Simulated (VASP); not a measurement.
# RaSbPt (P-6m2) in VASP: single point with PBE

Aim: the single point of RaSbPt with PBE.

All numbers are computed with VASP 6.6.1; they aren't measurements. Logs are shortened: lines on timing, memory, paths and dates and some standing lists are left out, and cuts for length are marked.

## (1) The cell of the first run

It takes space group P-6m2 (No. 187, hexagonal). The conventional cell has a = 4.626 Å, b = 4.626 Å, c = 5.153 Å, α = 90.00°, β = 90.00°, γ = 120.00°. Within 4.9 Å of Ra (site symmetry -6m2) lie 6 Pt at 3.71 Å and 6 Sb at 3.71 Å and 6 Ra at 4.63 Å. Within 3.5 Å of Pt (site symmetry -6m2) lie 3 Sb at 2.67 Å. Sb (site symmetry -6m2) has 3 Pt at 2.67 Å within 3.5 Å.

## (2) Single point, PBE

POSCAR

```
RaSbPt
1.0
    4.6264599851      0.0000000000      0.0000000000
   -2.3132299926      4.0066318767      0.0000000000
    0.0000000000      0.0000000000      5.1528975017
Ra Pt Sb
1 1 1
Direct
    0.0000000000      0.0000000000      0.0000000000
    0.3333333333      0.6666666667      0.5000000000
    0.6666666667      0.3333333333      0.5000000000
```

INCAR.step1

```
SYSTEM = RaSbPt
PREC     = Accurate       ! precision mode
ENCUT    = 520            ! plane-wave cutoff, eV
EDIFF    = 1E-6           ! SCF threshold, eV
ISMEAR   = 0              ! smearing method
SIGMA    = 0.05           ! smearing width, eV
LREAL    = .False.        ! projectors in reciprocal space
LASPH    = .True.         ! aspherical terms in the spheres
NELM     = 60             ! most SCF steps
ALGO     = Fast           ! electronic algorithm
ISIF     = 2              ! what is computed and relaxed
LWAVE    = .False.        ! write WAVECAR
LCHARG   = .True.         ! write CHGCAR
LMAXMIX  = 4              ! l up to which the mixer works
GGA      = PE             ! functional
NBANDS   = 20             ! bands
```

KPOINTS.step1

```
regular mesh
0
Gamma
  8 8 6
  0 0 0
```

INCAR.step2

```
SYSTEM = RaSbPt
PREC     = Accurate       ! precision mode
ENCUT    = 520            ! plane-wave cutoff, eV
EDIFF    = 1E-6           ! SCF threshold, eV
ISMEAR   = -5             ! smearing method
SIGMA    = 0.05           ! smearing width, eV
LREAL    = .False.        ! projectors in reciprocal space
LASPH    = .True.         ! aspherical terms in the spheres
NELM     = 60             ! most SCF steps
ALGO     = Fast           ! electronic algorithm
ISIF     = 2              ! what is computed and relaxed
LWAVE    = .False.        ! write WAVECAR
LCHARG   = .False.        ! write CHGCAR
LMAXMIX  = 4              ! l up to which the mixer works
GGA      = PE             ! functional
LORBIT   = 11             ! projections on sites
NEDOS    = 1001           ! points of the DOS
ICHARG   = 11             ! starting density
```

KPOINTS.step2

```
regular mesh
0
Gamma
  12 12 9
  0 0 0
```

Potentials or basis: VASP PAW PBE potentials, release 64 (Ra_sv, Pt, Sb).

Command:

```console
$ cat potpaw_PBE.64/Ra_sv/POTCAR potpaw_PBE.64/Pt/POTCAR potpaw_PBE.64/Sb/POTCAR > POTCAR
$ cp INCAR.step1 INCAR
$ cp KPOINTS.step1 KPOINTS
$ mpirun -np 1 vasp_std > vasp.out
$ cp INCAR.step2 INCAR
$ cp KPOINTS.step2 KPOINTS
$ mpirun -np 1 vasp_std > vasp.out
```

OUTCAR:

```text
SYSTEM = RaSbPt
   PREC = Accurate
   ENCUT = 520
   EDIFF = 1E-6
   ISMEAR = -5
   LREAL = .False.
   LASPH = .True.
   NELM = 60
   ISIF = 2
   GGA = PE
   LORBIT = 11
   ICHARG = 11

 ion  position               nearest neighbor table
   1  0.000  0.000  0.000-   3 3.71   3 3.71   3 3.71   3 3.71   3 3.71   3 3.71
   2  0.333  0.667  0.500-   3 2.67   3 2.67   3 2.67
   3  0.667  0.333  0.500-   2 2.67   2 2.67   2 2.67   1 3.71   1 3.71   1 3.71   1 3.71   1 3.71
                             1 3.71

  LATTYP: Found a hexagonal cell.
 ALAT       =     4.6264599851
 C/A-ratio  =     1.1137884080

  Lattice vectors:

 A1 = (   4.6264599851,   0.0000000000,   0.0000000000)
 A2 = (  -2.3132299926,   4.0066318767,   0.0000000000)
 A3 = (   0.0000000000,   0.0000000000,   5.1528975017)

Analysis of symmetry for initial positions (statically):
=====================================================================
 Subroutine PRICEL returns:
 Original cell was already a primitive cell.

 Routine SETGRP: Setting up the symmetry group for a
 hexagonal supercell.

 Subroutine GETGRP returns: Found 12 space group operations
 (whereof 12 operations were pure point group operations)
 out of a pool of 24 trial point group operations.

The static configuration has the point symmetry D_3h.

Analysis of symmetry for dynamics (positions and initial velocities):
=====================================================================
 Subroutine PRICEL returns:
 Original cell was already a primitive cell.

 Routine SETGRP: Setting up the symmetry group for a
 hexagonal supercell.

 Subroutine GETGRP returns: Found 12 space group operations
 (whereof 12 operations were pure point group operations)
 out of a pool of 24 trial point group operations.

The dynamic configuration has the point symmetry D_3h.

 Subroutine INISYM returns: Found 12 space group operations
 (whereof 12 operations are pure point group operations),
 and found     1 'primitive' translations

----------------------------------------------------------------------------------------

                                     Primitive cell

  volume of cell :      95.5168

  direct lattice vectors                    reciprocal lattice vectors
     4.626459985  0.000000000  0.000000000     0.216147984  0.124793097  0.000000000
[... 100 lines left out ...]
   PSTRESS=    0.0 pullay stress
   NELECT =      25.0000    total number of electrons
   NUPDOWN=      -1.0000    fix difference up-down
   EMIN   =  10.00;   EMAX   =-10.00  energy-range for DOS
   EFERMI =   0.00;   METHOD = LEGACY
   ISMEAR =    -5;   SIGMA  =   0.05  broadening in eV -4-tet -1-fermi 0-gaus
   EFERMI_NEDOS =   21; number of points for ismear=-14 and -15
   IALGO  =     68    algorithm
   IMIX   =      4    mixing-type and parameters
     AMIX     =   0.40;   BMIX     =  1.00
     AMIX_MAG =   1.60;   BMIX_MAG =  1.00
  volume/ion in A,a.u.               =      31.84       214.86
  Fermi-wavevector in a.u.,A,eV,Ry     =   1.047197  1.978915 14.920432  1.096621
  Thomas-Fermi vector in A             =   2.182067
   LORBIT       =     11    0 simple, 1 ext, 2 COOP (PROOUT), +10 PAW based schemes
   GGA     = PE    functional components
   LHFCALC =     F    Hartree Fock is set to
   AEXX    =    0.0000 exact exchange contribution
   IVDW    =     0    specifies the selected vdW correction
   LEPSILON=     F    determine dielectric tensor
   LRPA    =     F    only Hartree local field effects (RPA)
 non-spin polarized calculation
 RMM-DIIS sequential band-by-band and
 Fermi weights with tetrahedron method with Bloechl corrections
  energy-cutoff  :      520.00
  volume of cell :       95.52
 maximum number of plane-waves:      2598
 NGX is ok and might be reduce to    36

 number of electron      24.9999996 magnetization

 Free energy of the ion-electron system (eV)
  ---------------------------------------------------
  ext. energy  EPLUGINS =         0.00000000
  ---------------------------------------------------
  free energy    TOTEN  =       -14.11101872 eV

  energy without entropy =      -14.11101872  energy(sigma->0) =      -14.11101872

 E-fermi :   5.5622     XC(G=0):  -9.6775

 val. band max:        5.5837720232   @ k =   0.4167   0.1667   0.2222
 cond. band min:       5.5166796550   @ k =   0.1667   0.1667   0.0000
 fundamental gap:     -0.0670923683
 Fermi energy:         5.5622269450

 k-point     1 :       0.0000    0.0000    0.0000
  band No.  band energies     occupation
      1     -23.9346      2.00000
      2      -5.7557      2.00000
      3      -5.5929      2.00000
      4      -5.5929      2.00000
      5      -4.3136      2.00000
      6       1.6610      2.00000
[... 433 lines left out ...]
      3      -5.7158      2.00000
      4      -5.6777      2.00000
      5      -3.4042      2.00000
      6       1.0816      2.00000
[... 8 lines left out ...]
     15       8.6270      0.00000
     16       9.1015      0.00000

 [... further k-points ...]

------------------------ aborting loop because EDIFF is reached ----------------------------------------

  FORCE on cell =-STRESS in cart. coord.  units (eV):
  Direction    XX          YY          ZZ          XY          YZ          ZX
  --------------------------------------------------------------------------------------
  -------------------------------------------------------------------------------------
  Total        0.1547459      0.1547459     -0.0843799     -0.0000000      0.0000000     -0.0000000
  in kB        2.5956729      2.5956729     -1.4153700     -0.0000000      0.0000000     -0.0000000
  external PRESSURE =       1.2586586 kB  Pullay stress =       0.0000000 kB

 VOLUME and BASIS-vectors are now :
 -----------------------------------------------------------------------------
  energy-cutoff  :      520.00
  volume of cell :       95.52
      direct lattice vectors                 reciprocal lattice vectors
     4.626459985  0.000000000  0.000000000     0.216147984  0.124793097  0.000000000
    -2.313229993  4.006631877  0.000000000     0.000000000  0.249586194  0.000000000
     0.000000000  0.000000000  5.152897502     0.000000000  0.000000000  0.194065572

 POSITION                                       TOTAL-FORCE (eV/Angst)
 -----------------------------------------------------------------------------------
      0.00000      0.00000      0.00000         0.000000      0.000000      0.000000
     -0.00000      2.67109      2.57645        -0.000000     -0.000000      0.000000
      2.31323      1.33554      2.57645         0.000000      0.000000      0.000000
 -----------------------------------------------------------------------------------
    total drift:                                0.001236     -0.000713     -0.000000

  FREE ENERGIE OF THE ION-ELECTRON SYSTEM (eV)
  ---------------------------------------------------
  free  energy   TOTEN  =       -14.1110187244 eV

  energy  without entropy=      -14.1110187244  energy(sigma->0) =      -14.11101872

 total charge

# of ion       s       p       d       f       tot
--------------------------------------------------
    1        1.988   5.286   0.189   0.027   7.490
    2        0.697   0.375   8.198   0.000   9.270
    3        1.116   1.283   0.051   0.000   2.449
--------------------------------------------------
tot          3.801   6.944   8.438   0.027  19.209
```

OSZICAR.step1:

```text
N       E                     dE             d eps       ncg     rms          rms(c)
DAV:   1     0.163877269676E+03    0.16388E+03   -0.97278E+03  1600   0.105E+03
DAV:   2    -0.147743576314E+01   -0.16535E+03   -0.15999E+03  2076   0.223E+02
DAV:   3    -0.140305100275E+02   -0.12553E+02   -0.12338E+02  2232   0.661E+01
DAV:   4    -0.143452985625E+02   -0.31479E+00   -0.31433E+00  2332   0.108E+01
DAV:   5    -0.143524393265E+02   -0.71408E-02   -0.71390E-02  2292   0.137E+00    0.135E+01
RMM:   6    -0.141705765006E+02    0.18186E+00   -0.74895E-01  1636   0.435E+00    0.757E+00
RMM:   7    -0.141242407560E+02    0.46336E-01   -0.15735E-01  1741   0.199E+00    0.369E+00
RMM:   8    -0.141119117340E+02    0.12329E-01   -0.69015E-02  1890   0.157E+00    0.425E-01
RMM:   9    -0.141126533258E+02   -0.74159E-03   -0.90527E-03  2092   0.533E-01    0.170E-01
RMM:  10    -0.141124553069E+02    0.19802E-03   -0.17999E-03  2192   0.260E-01    0.404E-02
RMM:  11    -0.141124775383E+02   -0.22231E-04   -0.44112E-04  2523   0.108E-01    0.179E-02
RMM:  12    -0.141124863971E+02   -0.88588E-05   -0.95834E-05  2620   0.457E-02    0.119E-02
RMM:  13    -0.141124886478E+02   -0.22507E-05   -0.29021E-05  2390   0.254E-02    0.859E-03
RMM:  14    -0.141124899490E+02   -0.13012E-05   -0.10342E-05  2101   0.138E-02    0.276E-03
RMM:  15    -0.141124900825E+02   -0.13346E-06   -0.35318E-06  1703   0.832E-03
   1 F= -.14112490E+02 E0= -.14110540E+02  d E =-.390114E-02
```

Run time: 2.5 min. Hardware: 1 thread of Intel Xeon Platinum 8375C at 2.90GHz (Ice Lake), shared host; peak memory 0.38 GiB.

Results:

```
Valence electrons inside the program's atomic spheres : Ra 7.49; Pt 9.27; Sb 2.45
```

Caveat: spin-orbit coupling is left out, which moves the levels of the heavy elements.
